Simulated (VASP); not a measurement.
Set up this calculation in VASP 6.6.1, as the native input.

```yaml
Task: single point
Functional: PBE
Potentials_or_basis: VASP PAW PBE potentials, release 64 (W_sv, Cl, F)
Cutoff: 600 eV
k_mesh: 3 × 3 × 3
Occupations: gaussian, width 0.15 eV
Spin: no spin polarisation
Dipole_correction: no
Further_INCAR_settings: ALGO = Normal; EDIFF = 1e-06; NBANDS = 34
```

The structure of WCl3F2 lies in POSCAR:

```
WCl3F2
1.0
    2.3399847273     -6.7639879284      0.0000000000
    2.3399847273      6.7639879284      0.0000000000
    0.0000000000      0.0000000000      3.2734073932
W Cl F
1 3 2
Direct
    0.0000000000      0.0000000000      0.0000000000
    0.5000000000      0.5000000000      0.0000000000
    0.1270565636      0.8729434364      0.5000000000
    0.8729434364      0.1270565636      0.5000000000
    0.3250050290      0.6749949710      0.5000000000
    0.6749949710      0.3250050290      0.5000000000
```

The cell was generated, and may not be a known phase.

One way to write it, as run:

INCAR

```
SYSTEM = WCl3F2
  PREC = Accurate
  ENCUT = 600
  EDIFF = 1E-6
  ISMEAR = 0
  SIGMA = 0.15
  LREAL = .FALSE.
  LASPH = .TRUE.
  NELM = 120
  ALGO = Normal
  ISIF = 2
  LWAVE = .FALSE.
  LCHARG = .TRUE.
  GGA = PE
  LELF = .TRUE.
  LVHAR = .TRUE.
  NBANDS = 34
  GGA_COMPAT = .FALSE.
```

KPOINTS

```
Automatic mesh
0
G
  3 3 3
  0 0 0
```

Potentials or basis: VASP PAW PBE potentials, release 64 (W_sv, Cl, F).

Launch:

```console
$ cat potpaw_PBE.64/W_sv/POTCAR potpaw_PBE.64/Cl/POTCAR potpaw_PBE.64/F/POTCAR > POTCAR
$ mpirun -np 1 vasp_std > vasp.out
```

It gave:

| Quantity | Value |
| --- | --- |
| Pressure | -0.2 GPa |
| Largest force | 0.027 eV/Å |
| Band gap on the k mesh | zero (an odd number of electrons rules out a gap without spin polarisation) |

Caveat: the k points lie up to 0.64 Å⁻¹ apart, too coarse for converged energies and pressures of a metal; spin-orbit coupling is left out, which moves the levels of the heavy elements; an odd number of electrons without spin polarisation forces a metal; a magnetic or distorted state may lie lower.

Wall time 55 s on 1 thread of Intel(R) Xeon(R) Processor (Emerald Rapids) (shared host), peak memory 0.32 GiB.
